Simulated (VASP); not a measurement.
# K in VASP: single point with PBE

Aim: the single point of K with PBE.

All numbers are computed with VASP 6.6.1; they aren't measurements. Logs are shortened: lines on timing, memory, paths and dates and some standing lists are left out, and cuts for length are marked.

## Step 1: The cell of the first run

The cell holds a sublattice, 1 atom: a = 4.834 Å, b = 4.834 Å, c = 4.834 Å, α = 98.05°, β = 98.05°, γ = 98.05°.

## Step 2: Single point, PBE

Contents of INCAR:

```
SYSTEM = K
  PREC = Accurate
  ENCUT = 400
  EDIFF = 1E-6
  ISMEAR = 0
  SIGMA = 0.1
  LREAL = .False.
  LASPH = .True.
  NELM = 120
  ALGO = Normal
  ISIF = 2
  LWAVE = .False.
  LCHARG = .False.
  GGA = PE
  NBANDS = 10
  GGA_COMPAT = .False.
```

Contents of KPOINTS:

```
Automatic mesh
0
Gamma
  6 6 6
  0 0 0
```

Contents of POSCAR:

```
K
1.0
    3.6495269857      2.1070553876      2.3679939660
   -3.6495269857      2.1070553876      2.3679939660
    0.0000000000     -4.2141107752      2.3679939660
K
1
Direct
    0.0000000000      0.0000000000      0.0000000000
```

Potentials or basis: VASP PAW PBE potentials, release 64 (K_sv).

On the command line:

```console
> cat potpaw_PBE.64/K_sv/POTCAR > POTCAR
> mpirun -np 1 vasp_std > vasp.out
```

OUTCAR:

```text
SYSTEM = K
   PREC = Accurate
   ENCUT = 400
   EDIFF = 1E-6
   ISMEAR = 0
   LREAL = .False.
   LASPH = .True.
   NELM = 120
   ISIF = 2
   GGA = PE

 ion  position               nearest neighbor table
   1  0.000  0.000  0.000-

  LATTYP: Found a trigonal (rhomboedric) cell.
 ALAT       =     4.8338519887
 COS(alpha) =    -0.1400304665

  Lattice vectors:

 A1 = (   3.6495269857,   2.1070553876,   2.3679939660)
 A2 = (  -3.6495269857,   2.1070553876,   2.3679939660)
 A3 = (   0.0000000000,  -4.2141107752,   2.3679939660)

Analysis of symmetry for initial positions (statically):
=====================================================================
 Subroutine PRICEL returns:
 Original cell was already a primitive cell.

 Routine SETGRP: Setting up the symmetry group for a
 trigonal (rhombohedral) supercell.

 Subroutine GETGRP returns: Found 12 space group operations
 (whereof 12 operations were pure point group operations)
 out of a pool of 12 trial point group operations.

The static configuration has the point symmetry D_3d.

Analysis of symmetry for dynamics (positions and initial velocities):
=====================================================================
 Subroutine PRICEL returns:
 Original cell was already a primitive cell.

 Routine SETGRP: Setting up the symmetry group for a
 trigonal (rhombohedral) supercell.

 Subroutine GETGRP returns: Found 12 space group operations
 (whereof 12 operations were pure point group operations)
 out of a pool of 12 trial point group operations.

The dynamic configuration has the point symmetry D_3d.

 Subroutine INISYM returns: Found 12 space group operations
 (whereof 12 operations are pure point group operations),
 and found     1 'primitive' translations

----------------------------------------------------------------------------------------

                                     Primitive cell

  volume of cell :     109.2558

  direct lattice vectors                    reciprocal lattice vectors
     3.649526986  2.107055388  2.367993966     0.137004056  0.079099329  0.140766124
    -3.649526986  2.107055388  2.367993966    -0.137004056  0.079099329  0.140766124
[... 76 lines left out ...]
   ICHARG =      2    charge: 1-file 2-atom 10-const
   ISPIN  =      1    spin polarized calculation?
   LNONCOLLINEAR =      F non collinear calculations
   LSORBIT =      F    spin-orbit coupling
   LASPH  =      T    aspherical Exc in radial PAW
   ENCUT  =  400.0 eV  29.40 Ry    5.42 a.u.   7.88  7.88  7.88*2*pi/ulx,y,z
   NELM   =    120;   NELMIN=  2; NELMDL= -5     # of ELM steps
   EDIFF  = 0.1E-05   stopping-criterion for ELM
   LREAL  =      F    real-space projection
   EDIFFG = 0.1E-04   stopping-criterion for IOM
   NSW    =      0    number of steps for IOM
   IBRION =     -1    ionic relax: 0-MD 1-quasi-New 2-CG
   NFREE  =      0    steps in history (QN), initial steepest desc. (CG)
   ISIF   =      2    stress and relaxation
   ISYM   =      2    0-nonsym 1-usesym 2-fastsym
   POTIM  = 0.5000    time-step for ionic-motion
   TEBEG  =    0.0;   TEEND  =   0.0 temperature during run
   PSTRESS=    0.0 pullay stress
   NELECT =       9.0000    total number of electrons
   NUPDOWN=      -1.0000    fix difference up-down
   EMIN   =  10.00;   EMAX   =-10.00  energy-range for DOS
   EFERMI =   0.00;   METHOD = LEGACY
   ISMEAR =     0;   SIGMA  =   0.10  broadening in eV -4-tet -1-fermi 0-gaus
   EFERMI_NEDOS =   21; number of points for ismear=-14 and -15
   IALGO  =     38    algorithm
   IMIX   =      4    mixing-type and parameters
     AMIX     =   0.40;   BMIX     =  1.00
     AMIX_MAG =   1.60;   BMIX_MAG =  1.00
  volume/ion in A,a.u.               =     109.26       737.29
  Fermi-wavevector in a.u.,A,eV,Ry     =   0.712318  1.346087  6.903564  0.507398
  Thomas-Fermi vector in A             =   1.799662
   LORBIT       =      0    0 simple, 1 ext, 2 COOP (PROOUT), +10 PAW based schemes
   GGA     = PE    functional components
   LHFCALC =     F    Hartree Fock is set to
   AEXX    =    0.0000 exact exchange contribution
   IVDW    =     0    specifies the selected vdW correction
   LEPSILON=     F    determine dielectric tensor
   LRPA    =     F    only Hartree local field effects (RPA)
 non-spin polarized calculation
 Gauss-broadening in eV      SIGMA  =   0.10
  energy-cutoff  :      400.00
  volume of cell :      109.26
 maximum number of plane-waves:      1999
   NGX = 15   NGY = 15   NGZ = 15

 number of electron       8.9999999 magnetization

 Free energy of the ion-electron system (eV)
  ---------------------------------------------------
  ext. energy  EPLUGINS =         0.00000000
  ---------------------------------------------------
  free energy    TOTEN  =        -0.89829376 eV

  energy without entropy =       -0.89295807  energy(sigma->0) =       -0.89562591

 E-fermi :  -0.7622     XC(G=0):  -4.7690

 val. band max:       -0.8667901195   @ k =   0.5000   0.0000   0.0000
 cond. band min:      -0.7390894723   @ k =   0.5000   0.1667   0.0000
 fundamental gap:      0.1277006472
 Fermi energy:        -0.7622466853

 k-point     1 :       0.0000    0.0000    0.0000
  band No.  band energies     occupation
      1     -33.2979      2.00000
      2     -16.7561      2.00000
      3     -16.7561      2.00000
      4     -16.7559      2.00000
      5      -2.4647      2.00000
      6       2.1203      0.00000
      7       2.1203      0.00000
      8       4.1844      0.00000
      9       4.4154      0.00000
     10       4.4168      0.00000
[... 287 lines left out ...]
 k-point    24 :      -0.3333    0.5000    0.1667
  band No.  band energies     occupation
      1     -33.2963      2.00000
      2     -16.7798      2.00000
      3     -16.7708      2.00000
      4     -16.7583      2.00000
      5      -0.0971      0.00000
      6       0.2302      0.00000
      7       1.5024      0.00000
      8       2.6091      0.00000
      9       3.1288      0.00000
     10       3.7250      0.00000

 [... further k-points ...]
[... 5 lines left out ...]
  --------------------------------------------------------------------------------------
  -------------------------------------------------------------------------------------
  Total       -0.3002137     -0.3002137     -0.4760852      0.0000000     -0.0000000      0.0000000
  in kB       -4.4024731     -4.4024731     -6.9815347      0.0000000     -0.0000000      0.0000000
  external PRESSURE =      -5.2621603 kB  Pullay stress =       0.0000000 kB

 VOLUME and BASIS-vectors are now :
 -----------------------------------------------------------------------------
  energy-cutoff  :      400.00
  volume of cell :      109.26
      direct lattice vectors                 reciprocal lattice vectors
     3.649526986  2.107055388  2.367993966     0.137004056  0.079099329  0.140766124
    -3.649526986  2.107055388  2.367993966    -0.137004056  0.079099329  0.140766124
     0.000000000 -4.214110775  2.367993966     0.000000000 -0.158198657  0.140766124

 POSITION                                       TOTAL-FORCE (eV/Angst)
 -----------------------------------------------------------------------------------
      0.00000      0.00000      0.00000        -0.000000      0.000000      0.000000
 -----------------------------------------------------------------------------------
    total drift:                                0.000000     -0.000000      0.000000

  FREE ENERGIE OF THE ION-ELECTRON SYSTEM (eV)
  ---------------------------------------------------
  free  energy   TOTEN  =        -0.8982937571 eV

  energy  without entropy=       -0.8929580666  energy(sigma->0) =       -0.89562591
```

OSZICAR:

```text
N       E                     dE             d eps       ncg     rms          rms(c)
DAV:   1     0.380327980278E+02    0.38033E+02   -0.28795E+03   640   0.523E+02
DAV:   2     0.451340586500E+00   -0.37581E+02   -0.37234E+02   694   0.159E+02
DAV:   3    -0.856449298143E+00   -0.13078E+01   -0.13054E+01  1002   0.253E+01
DAV:   4    -0.896069633567E+00   -0.39620E-01   -0.39612E-01   884   0.383E+00
DAV:   5    -0.897209270651E+00   -0.11396E-02   -0.11396E-02  1034   0.415E-01    0.116E+00
DAV:   6    -0.897831768816E+00   -0.62250E-03   -0.90557E-04   972   0.189E-01    0.709E-01
DAV:   7    -0.898199947288E+00   -0.36818E-03   -0.23963E-03   998   0.293E-01    0.617E-02
DAV:   8    -0.898292310885E+00   -0.92364E-04   -0.16992E-04   882   0.121E-01    0.165E-02
DAV:   9    -0.898293697808E+00   -0.13869E-05   -0.18388E-05  1016   0.236E-02    0.577E-03
DAV:  10    -0.898293757092E+00   -0.59284E-07   -0.19108E-06   988   0.106E-02
   1 F= -.89829376E+00 E0= -.89562591E+00  d E =-.533569E-02
```

stdout:

```text
POSCAR found type information on POSCAR K
 POSCAR found :  1 types and       1 ions
 scaLAPACK will be used
 LDA part: xc-table for (Slater+PW92), standard interpolation
 POSCAR, INCAR and KPOINTS ok, starting setup
 FFT: planning ... GRIDC
 FFT: planning ... GRID_SOFT
 FFT: planning ... GRID
 WAVECAR not read
 entering main loop
```

It took 13 s on 1 thread of Intel Xeon Platinum 8259CL at 2.50GHz (Skylake/Cascade Lake), shared host; peak memory 0.17 GiB.

Results:

* Free energy: -0.8983 eV
* Pressure: -0.5 GPa

Levels at points of the mesh, in eV from the Fermi level:
```
           k point  band 2  band 3  band 4  band 5  band 6  band 7
(0.00, 0.00, 0.00)  -15.99  -15.99  -15.99   -1.70    2.88    2.88
(0.50, 0.00, 0.00)  -16.02  -15.99  -15.99   -0.10    0.21    3.14
(0.50, 0.50, 0.00)  -16.02  -16.01  -15.99    1.04    1.20    1.87
(0.50, 0.50, 0.50)  -16.02  -16.02  -16.01    1.95    1.95    2.78
```
